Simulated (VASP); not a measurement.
Set up this calculation in VASP 6.6.1, as the native input.

```
Task                   : single point
Functional             : PBE
Potentials or basis    : VASP PAW PBE potentials, release 64 (Be, Cl)
Cutoff                 : 600 eV
k mesh                 : 8 × 8 × 3
Occupations            : gaussian, width 0.2 eV
Spin                   : no spin polarisation
Dipole correction      : no
Further INCAR settings : ALGO = Normal; EDIFF = 1e-06; NBANDS = 14
```

The structure of Be3Cl lies in POSCAR:

```
Be3Cl
1.0
    2.5980030410      0.0000000000      0.0000000000
    0.0000000000      2.5980030410      0.0000000000
    0.0000000000      0.0000000000      7.7872747422
Be Cl
3 1
Direct
    0.5000000000      0.5000000000      0.6499594695
    0.0000000000      0.0000000000      0.5000000000
    0.5000000000      0.5000000000      0.3500405305
    0.0000000000      0.0000000000      0.0000000000
```

The cell was generated, and may not be a known phase.

One way to write it, as run:

INCAR

```
PREC = Accurate ; ENCUT = 600
EDIFF = 1E-6 ; ISMEAR = 0
SIGMA = 0.2 ; LREAL = F
LASPH = T ; NELM = 120
ALGO = Normal ; ISIF = 2
LWAVE = F ; LCHARG = F
GGA = PE ; NBANDS = 14
GGA_COMPAT = F
```

KPOINTS

```
Automatic mesh
0
Gamma
  8 8 3
```

Potentials or basis: VASP PAW PBE potentials, release 64 (Be, Cl).

The run is started by

```console
$ cat potpaw_PBE.64/Be/POTCAR potpaw_PBE.64/Cl/POTCAR > POTCAR
$ mpirun -np 1 vasp_std > vasp.out
```

It gave:

| Quantity | Value |
| --- | --- |
| Pressure | -0.2 GPa |
| Largest force | 0.003 eV/Å |
| Band gap on the k mesh | zero (an odd number of electrons rules out a gap without spin polarisation) |

Run time: 14 s on 1 thread of Intel Xeon 8481C (shared host), peak memory 0.18 GiB.
